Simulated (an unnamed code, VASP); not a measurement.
One calculation of Si2P, two programs

File INCAR:

```
ALGO = Normal
EDIFF = 1E-6
EDIFFG = -0.04
ENCUT = 600
GGA = PE
IBRION = 2
ISIF = 3
ISMEAR = 0
LASPH = T
LCHARG = F
LREAL = F
LWAVE = F
NELM = 60
NSW = 90
PREC = Accurate
SIGMA = 0.1
```

The input KPOINTS:

```
k-points
0
Gamma
  6 6 4
```

POSCAR

```
Si2P
1.0
    4.8264114700      0.0000000000      0.0000000000
   -2.4132057300      4.1797949400      0.0000000000
    0.0000000000      0.0000000000      6.0780525400
Si P
4 2
Direct
    0.0000000000      0.0000000000      0.0000000000
    0.0000000000      0.0000000000      0.5000000000
    0.3333333300      0.6666666700      0.7500000000
    0.6666666700      0.3333333300      0.2500000000
    0.3333333300      0.6666666700      0.2500000000
    0.6666666700      0.3333333300      0.7500000000
```

Input for the unnamed code:

```yaml
crystal:
  lattice:
    - [4.82641147, 0.0, 0.0]
    - [-2.41320573, 4.17979494, 0.0]
    - [0.0, 0.0, 6.07805254]
  atoms:
    - { symbol: Si, position: [0.0, 0.0, 0.0] }
    - { symbol: Si, position: [0.0, 0.0, 0.5] }
    - { symbol: Si, position: [0.33333333, 0.66666667, 0.75] }
    - { symbol: Si, position: [0.66666667, 0.33333333, 0.25] }
    - { symbol: P, position: [0.33333333, 0.66666667, 0.25] }
    - { symbol: P, position: [0.66666667, 0.33333333, 0.75] }
basis:
  ecutwfc: 420
kpoints:
  mp_grid: { grid: [6, 6, 4] }
hamiltonian:
  xc: pbe
scf:
  occupations: { method: gaussian, width: 0.1 }
  lower_state_search: "off"
output:
  forces: true
  stress: true
  eigenvalues: true
relax:
  adjacent_minimum: "off"
  f_tol: 0.04
  max_steps: 70
  cell: { stress_tol: 0.4 }
```

Change from the starting cell: species swapped into the Sc2Al type (P6_3/mmc, No. 194).

Alike in both runs: task relaxation of cell and atoms; functional PBE; k mesh 6 × 6 × 4; occupations gaussian, width 0.1 eV; no spin polarisation.

|  | VASP | unnamed code |
| --- | --- | --- |
| version | VASP 6.6.1 | unnamed code |
| potentials or method | VASP PAW PBE potentials, release 64 (Si, P), cutoff 600 eV | scalar-relativistic, plane waves, PAW |
| valence electrons in the cell | 26 | 26 |

|  | VASP | unnamed code | unnamed code less VASP |
| --- | --- | --- | --- |
| gap on the k mesh at the Fermi level, each at its own relaxed structure (eV) | none | none | - |
| relaxed volume (Å³/atom) | 14.46 | 14.48 | +0.016 |
| relaxed cell length with the largest relative difference (Å) | 4.438 | 4.440 | +0.0019 |

A gap of «none» marks a metal or a gap that the smearing closes.

Noted on VASP's run: the volume moved by over 15 %.

Time and hardware:

|  | unnamed code | VASP |
| --- | --- | --- |
| wall time | 29 s | not given |
| run on | 1 thread | 1 core |
| processor | AMD EPYC 7R43 (Zen 3) | virtual AMD Turin |
| launch command | `dft run input.yaml --threads 1 --pin off --max-ram 2560MiB --backend cpu --events-out ev --progress --plain --runs-dir out` | `mpirun -np 1 vasp_std > vasp.out` |

Each time is that of a single run on a host shared with other jobs, which can slow it. The unnamed code's time covers its whole relaxation, of 8 steps. The unnamed code was a development build. These times show the scale of the cost.
